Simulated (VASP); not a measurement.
# Te2Mo (P6_3/mmc) in VASP: a series of runs

The runs below take Te2Mo through single point, with PBE.

All numbers are computed with VASP 6.6.1; they aren't measurements. Logs are shortened: lines on timing, memory, paths and dates and some standing lists are left out, and cuts for length are marked.

## Step 1: The cell of the first run

The structure is hexagonal, space group P6_3/mmc (No. 194). The conventional cell has a = 3.518 Å, b = 3.518 Å, c = 13.974 Å, α = 90.00°, β = 90.00°, γ = 120.00°. Te (site symmetry 3m) has 3 Mo at 2.72 Å and 7 Te at 3.52 to 3.61 Å within 3.7 Å. Mo (site symmetry -6m2) has 6 Te at 2.72 Å and 6 Mo at 3.52 Å within 3.6 Å.

## Step 2: Single point, PBE

INCAR

```
SYSTEM = Te2Mo
PREC = Accurate
ENCUT = 500
EDIFF = 1E-6
ISMEAR = 1
SIGMA = 0.15
LREAL = .FALSE.
LASPH = .TRUE.
NELM = 120
ALGO = Normal
ISIF = 2
LWAVE = .FALSE.
LCHARG = .FALSE.
GGA = PE
NBANDS = 35
GGA_COMPAT = .FALSE.
```

KPOINTS

```
Automatic mesh
0
G
  8 8 2
  0 0 0
```

POSCAR

```
Te2Mo
1.0
    3.5182000000      0.0000000000      0.0000000000
   -1.7591000000      3.0468505756      0.0000000000
    0.0000000000      0.0000000000     13.9736000000
Te Mo
4 2
Direct
    0.3333333333      0.6666666667      0.6210000000
    0.3333333333      0.6666666667      0.8790000000
    0.6666666667      0.3333333333      0.1210000000
    0.6666666667      0.3333333333      0.3790000000
    0.3333333333      0.6666666667      0.2500000000
    0.6666666667      0.3333333333      0.7500000000
```

Potentials or basis: VASP PAW PBE potentials, release 64 (Te, Mo_sv).

The run is started by

```console
$ cat potpaw_PBE.64/Te/POTCAR potpaw_PBE.64/Mo_sv/POTCAR > POTCAR
$ mpirun -np 1 vasp_std > vasp.out
```

OUTCAR:

```text
SYSTEM = Te2Mo
   PREC = Accurate
   ENCUT = 500
   EDIFF = 1E-6
   ISMEAR = 1
   LREAL = .FALSE.
   LASPH = .TRUE.
   NELM = 120
   ISIF = 2
   GGA = PE

 ion  position               nearest neighbor table
   1  0.333  0.667  0.621-   6 2.72   6 2.72   6 2.72   2 3.61
   2  0.333  0.667  0.879-   6 2.72   6 2.72   6 2.72   1 3.61
   3  0.667  0.333  0.121-   5 2.72   5 2.72   5 2.72   4 3.61
   4  0.667  0.333  0.379-   5 2.72   5 2.72   5 2.72   3 3.61
   5  0.333  0.667  0.250-   3 2.72   4 2.72   3 2.72   4 2.72   3 2.72   4 2.72
   6  0.667  0.333  0.750-   1 2.72   2 2.72   1 2.72   2 2.72   1 2.72   2 2.72

  LATTYP: Found a hexagonal cell.
 ALAT       =     3.5182000000
 C/A-ratio  =     3.9718037633

  Lattice vectors:

 A1 = (   3.5182000000,   0.0000000000,   0.0000000000)
 A2 = (  -1.7591000000,   3.0468505756,   0.0000000000)
 A3 = (   0.0000000000,   0.0000000000,  13.9736000000)

Analysis of symmetry for initial positions (statically):
=====================================================================
 Subroutine PRICEL returns:
 Original cell was already a primitive cell.

 Routine SETGRP: Setting up the symmetry group for a
 hexagonal supercell.

 Subroutine GETGRP returns: Found 24 space group operations
 (whereof 12 operations were pure point group operations)
 out of a pool of 24 trial point group operations.

The static configuration has the point symmetry D_3d.
 The point group associated with its full space group is D_6h.

Analysis of symmetry for dynamics (positions and initial velocities):
=====================================================================
 Subroutine PRICEL returns:
 Original cell was already a primitive cell.

 Routine SETGRP: Setting up the symmetry group for a
 hexagonal supercell.

 Subroutine GETGRP returns: Found 24 space group operations
 (whereof 12 operations were pure point group operations)
 out of a pool of 24 trial point group operations.

The dynamic configuration has the point symmetry D_3d.
 The point group associated with its full space group is D_6h.

 Subroutine INISYM returns: Found 24 space group operations
 (whereof 12 operations are pure point group operations),
 and found     1 'primitive' translations

----------------------------------------------------------------------------------------

                                     Primitive cell

  volume of cell :     149.7890

  direct lattice vectors                    reciprocal lattice vectors
     3.518200000  0.000000000  0.000000000     0.284236257  0.164103880  0.000000000
    -1.759100000  3.046850576  0.000000000     0.000000000  0.328207759  0.000000000
     0.000000000  0.000000000 13.973600000     0.000000000  0.000000000  0.071563520

  length of vectors
     3.518200000  3.518200000 13.973600000     0.328207759  0.328207759  0.071563520

  position of ions in fractional coordinates (direct lattice)
     0.333333333  0.666666667  0.621000000
     0.333333333  0.666666667  0.879000000
     0.666666667  0.333333333  0.121000000
     0.666666667  0.333333333  0.379000000
     0.333333333  0.666666667  0.250000000
     0.666666667  0.333333333  0.750000000

  ion indices of the primitive-cell ions
   primitive index   ion index
                 1           1
                 2           2
                 3           3
                 4           4
                 5           5
                 6           6

----------------------------------------------------------------------------------------

 KPOINTS: Automatic mesh

Automatic generation of k-mesh.
 Grid dimensions read from file:
 generate k-points for:    8    8    2

 Generating k-lattice:

  Cartesian coordinates                     Fractional coordinates (reciprocal lattice)
     0.035529532  0.020512985  0.000000000     0.125000000  0.000000000  0.000000000
     0.000000000  0.041025970  0.000000000     0.000000000  0.125000000  0.000000000
     0.000000000  0.000000000  0.035781760     0.000000000  0.000000000  0.500000000

  Length of vectors
     0.041025970  0.041025970  0.035781760

  Shift w.r.t. Gamma in fractional coordinates (k-lattice)
     0.000000000  0.000000000  0.000000000

 Subroutine IBZKPT returns following result:
 ===========================================

 Found     20 irreducible k-points:

 Following reciprocal coordinates:
            Coordinates               Weight
  0.000000  0.000000  0.000000      1.000000
  0.125000  0.000000  0.000000      6.000000
  0.250000  0.000000  0.000000      6.000000
  0.375000  0.000000  0.000000      6.000000
  0.500000  0.000000  0.000000      3.000000
  0.125000  0.125000  0.000000      6.000000
[... 12 lines left out ...]
  0.250000  0.250000  0.500000      6.000000
  0.375000  0.250000  0.500000      6.000000
   k-points           NKPTS =     20   k-points in BZ     NKDIM =     20   number of bands    NBANDS=     35
   number of dos      NEDOS =    301   number of ions     NIONS =      6
   total plane-waves  NPLWV =  84672
   dimension x,y,z NGX =    28 NGY =   28 NGZ =  108
   dimension x,y,z NGXF=    56 NGYF=   56 NGZF=  216
   ions per type =               4   2
   NGX,Y,Z   is equivalent  to a cutoff of  13.23, 13.23, 12.85 a.u.
   NGXF,Y,Z  is equivalent  to a cutoff of  26.46, 26.46, 25.70 a.u.
 SYSTEM =  Te2Mo
   PREC   = accura    normal or accurate (medium, high low for compatibility)
   ISTART =      0    job   : 0-new  1-cont  2-samecut
   ICHARG =      2    charge: 1-file 2-atom 10-const
   ISPIN  =      1    spin polarized calculation?
   LNONCOLLINEAR =      F non collinear calculations
   LSORBIT =      F    spin-orbit coupling
   LASPH  =      T    aspherical Exc in radial PAW
   ENCUT  =  500.0 eV  36.75 Ry    6.06 a.u.   6.41  6.41 25.48*2*pi/ulx,y,z
   NELM   =    120;   NELMIN=  2; NELMDL= -5     # of ELM steps
   EDIFF  = 0.1E-05   stopping-criterion for ELM
   LREAL  =      F    real-space projection
   EDIFFG = 0.1E-04   stopping-criterion for IOM
   NSW    =      0    number of steps for IOM
   IBRION =     -1    ionic relax: 0-MD 1-quasi-New 2-CG
   NFREE  =      0    steps in history (QN), initial steepest desc. (CG)
   ISIF   =      2    stress and relaxation
   ISYM   =      2    0-nonsym 1-usesym 2-fastsym
   POTIM  = 0.5000    time-step for ionic-motion
   TEBEG  =    0.0;   TEEND  =   0.0 temperature during run
   PSTRESS=    0.0 pullay stress
   NELECT =      52.0000    total number of electrons
   NUPDOWN=      -1.0000    fix difference up-down
   EMIN   =  10.00;   EMAX   =-10.00  energy-range for DOS
   EFERMI =   0.00;   METHOD = LEGACY
   ISMEAR =     1;   SIGMA  =   0.15  broadening in eV -4-tet -1-fermi 0-gaus
   EFERMI_NEDOS =   21; number of points for ismear=-14 and -15
   IALGO  =     38    algorithm
   IMIX   =      4    mixing-type and parameters
     AMIX     =   0.40;   BMIX     =  1.00
     AMIX_MAG =   1.60;   BMIX_MAG =  1.00
  volume/ion in A,a.u.               =      24.96       168.47
  Fermi-wavevector in a.u.,A,eV,Ry     =   1.150578  2.174277 18.011787  1.323829
  Thomas-Fermi vector in A             =   2.287241
   LORBIT       =      0    0 simple, 1 ext, 2 COOP (PROOUT), +10 PAW based schemes
   GGA     = PE    functional components
   LHFCALC =     F    Hartree Fock is set to
   AEXX    =    0.0000 exact exchange contribution
   IVDW    =     0    specifies the selected vdW correction
   LEPSILON=     F    determine dielectric tensor
   LRPA    =     F    only Hartree local field effects (RPA)
 non-spin polarized calculation
 Methfessel and Paxton  Order N= 1 SIGMA  =   0.15
  energy-cutoff  :      500.00
  volume of cell :      149.79
 maximum number of plane-waves:      3835
 NGX is ok and might be reduce to    28

 number of electron      51.9999997 magnetization

 Free energy of the ion-electron system (eV)
  ---------------------------------------------------
  ext. energy  EPLUGINS =         0.00000000
  ---------------------------------------------------
  free energy    TOTEN  =       -35.98488684 eV

  energy without entropy =      -35.98856776  energy(sigma->0) =      -35.98611382

 E-fermi :   8.1514     XC(G=0): -10.4427

 val. band max:        8.0752918087   @ k =   0.0000   0.0000   0.5000
 cond. band min:       8.1562028016   @ k =   0.0000   0.0000   0.0000
 fundamental gap:      0.0809109929
 Fermi energy:         8.1513735954

 k-point     1 :       0.0000    0.0000    0.0000
  band No.  band energies     occupation
      1     -52.6624      2.00000
      2     -52.6623      2.00000
      3     -26.8312      2.00000
      4     -26.8312      2.00000
      5     -26.7054      2.00000
      6     -26.7054      2.00000
[... 27 lines left out ...]
     34      11.5413      0.00000
     35      13.8583      0.00000

 k-point     2 :       0.1250    0.0000    0.0000
  band No.  band energies     occupation
      1     -52.6609      2.00000
      2     -52.6609      2.00000
      3     -26.8269      2.00000
      4     -26.8269      2.00000
      5     -26.7246      2.00000
      6     -26.7246      2.00000
[... 27 lines left out ...]
     34      11.4216      0.00000
     35      14.5229      0.00000

 k-point     3 :       0.2500    0.0000    0.0000
  band No.  band energies     occupation
      1     -52.6575      2.00000
      2     -52.6575      2.00000
      3     -26.8166      2.00000
      4     -26.8166      2.00000
      5     -26.7708      2.00000
      6     -26.7708      2.00000
[... 27 lines left out ...]
     34      11.7708      0.00000
     35      14.3503      0.00000
[... 571 lines left out ...]
 k-point    19 :       0.2500    0.2500    0.5000
  band No.  band energies     occupation
      1     -52.6526      2.00000
      2     -52.6526      2.00000
      3     -26.8115      2.00000
      4     -26.8115      2.00000
      5     -26.8021      2.00000
      6     -26.8021      2.00000
[... 27 lines left out ...]
     34      11.7838      0.00000
     35      13.5446      0.00000

 k-point    20 :       0.3750    0.2500    0.5000
  band No.  band energies     occupation
      1     -52.6515      2.00000
      2     -52.6515      2.00000
      3     -26.8133      2.00000
      4     -26.8133      2.00000
      5     -26.7991      2.00000
      6     -26.7991      2.00000
[... 27 lines left out ...]
     34      11.7359      0.00000
     35      13.1247      0.00000

------------------------ aborting loop because EDIFF is reached ----------------------------------------

  FORCE on cell =-STRESS in cart. coord.  units (eV):
  Direction    XX          YY          ZZ          XY          YZ          ZX
  --------------------------------------------------------------------------------------
  -------------------------------------------------------------------------------------
  Total        2.5058242      2.5058242      3.1220004      0.0000000     -0.0000000      0.0000000
  in kB       26.8028637     26.8028637     33.3936235      0.0000000     -0.0000000      0.0000000
  external PRESSURE =      28.9997836 kB  Pullay stress =       0.0000000 kB

 VOLUME and BASIS-vectors are now :
 -----------------------------------------------------------------------------
  energy-cutoff  :      500.00
  volume of cell :      149.79
      direct lattice vectors                 reciprocal lattice vectors
     3.518200000  0.000000000  0.000000000     0.284236257  0.164103880  0.000000000
    -1.759100000  3.046850576  0.000000000     0.000000000  0.328207759  0.000000000
     0.000000000  0.000000000 13.973600000     0.000000000  0.000000000  0.071563520

 POSITION                                       TOTAL-FORCE (eV/Angst)
 -----------------------------------------------------------------------------------
     -0.00000      2.03123      8.67761        -0.000000     -0.000000     -0.185394
     -0.00000      2.03123     12.28279        -0.000000     -0.000000      0.185394
      1.75910      1.01562      1.69081        -0.000000      0.000000     -0.185394
      1.75910      1.01562      5.29599        -0.000000      0.000000      0.185394
     -0.00000      2.03123      3.49340         0.000000      0.000000      0.000000
      1.75910      1.01562     10.48020        -0.000000     -0.000000      0.000000
 -----------------------------------------------------------------------------------
    total drift:                               -0.000000      0.000000     -0.000000

  FREE ENERGIE OF THE ION-ELECTRON SYSTEM (eV)
  ---------------------------------------------------
  free  energy   TOTEN  =       -35.9848868448 eV

  energy  without entropy=      -35.9885677598  energy(sigma->0) =      -35.98611382
```

It took 1.9 min on 1 thread of Intel Xeon Platinum 8259CL at 2.50GHz (Skylake/Cascade Lake), shared host; peak memory 0.31 GiB.

Results:

* Free energy: -35.9849 eV
* Pressure: 2.9 GPa
* Largest force: 0.185 eV/Å
* Band gap on the k mesh: 0.80 eV (least direct gap 1.21 eV)

Forces in eV/Å, atoms in the order of the input:
```
Te   0.000  0.000 -0.185
Te   0.000  0.000  0.185
Te   0.000  0.000 -0.185
Te   0.000  0.000  0.185
Mo   0.000  0.000  0.000
Mo   0.000  0.000  0.000
```

Caveat: spin-orbit coupling is left out, which moves the levels of the heavy elements; this functional lacks dispersion, which binds layers or chains, so the pressure and a relaxed spacing across them are unreliable. A hybrid or GW would open this gap; PBE tends to underestimate it.

## Step 3: Single point, PBE

INCAR

```
ALGO     = Normal         # electronic algorithm
EDIFF    = 1E-6           # SCF threshold, eV
ENCUT    = 500            # plane-wave cutoff, eV
GGA      = PE             # functional
GGA_COMPAT= False        
ISIF     = 2              # what is computed and relaxed
ISMEAR   = 1              # smearing method
LASPH    = True           # aspherical terms in the spheres
LCHARG   = True           # write CHGCAR
LELF     = True           # ELF
LREAL    = False          # projectors in reciprocal space
LVHAR    = True         
LWAVE    = False          # write WAVECAR
NBANDS   = 35             # bands
NELM     = 120            # most SCF steps
PREC     = Accurate       # precision mode
SIGMA    = 0.15           # smearing width, eV
```

KPOINTS

```
k-points
0
Gamma
  8 8 2
```

POSCAR is that of step 2.

Potentials or basis: VASP PAW PBE potentials, release 64 (Te, Mo_sv).

The run is started by

```console
$ cat potpaw_PBE.64/Te/POTCAR potpaw_PBE.64/Mo_sv/POTCAR > POTCAR
$ mpirun -np 1 vasp_std > vasp.out
```

Wall time 1.8 min (1 thread of Intel Xeon Platinum 8259CL at 2.50GHz (Skylake/Cascade Lake), shared host); peak memory 0.31 GiB.

The run converged. Its results:

* Free energy: -35.9849 eV
* Pressure: 2.9 GPa
* Largest force: 0.185 eV/Å
* Band gap on the k mesh: 0.80 eV (least direct gap 1.21 eV)

Forces on the atoms (eV/Å):
```
Te   0.000  0.000 -0.185
Te   0.000  0.000  0.185
Te   0.000  0.000 -0.185
Te   0.000  0.000  0.185
Mo   0.000  0.000  0.000
Mo   0.000  0.000  0.000
```

Stress tensor (GPa, compression positive):
```
2.68 0.00 0.00
0.00 2.68 0.00
0.00 0.00 3.34
```

Levels at points of the mesh, in eV from the valence-band top:
```
           k point  band 22  band 23  band 24  band 25  band 26  band 27  band 28  band 29  band 30  band 31
(0.00, 0.00, 0.00)    -1.06    -1.02    -1.02    -0.32     0.00     2.90     2.90     3.03     3.03     3.13
(0.50, 0.00, 0.00)    -1.80    -1.01    -0.96    -0.61    -0.32     1.26     1.32     1.45     1.78     2.61
(0.00, 0.00, 0.50)    -1.04    -1.04    -1.04    -0.08    -0.08     2.94     2.94     2.94     2.94     3.29
(0.50, 0.00, 0.50)    -1.92    -0.97    -0.97    -0.47    -0.47     1.28     1.28     1.64     1.64     3.04
```

Caveat: spin-orbit coupling is left out, which moves the levels of the heavy elements; this functional lacks dispersion, which binds layers or chains, so the pressure and a relaxed spacing across them are unreliable. A k mesh can miss the band edges.

The gap in the log of VASP goes by the Fermi energy; the results here count the filled bands.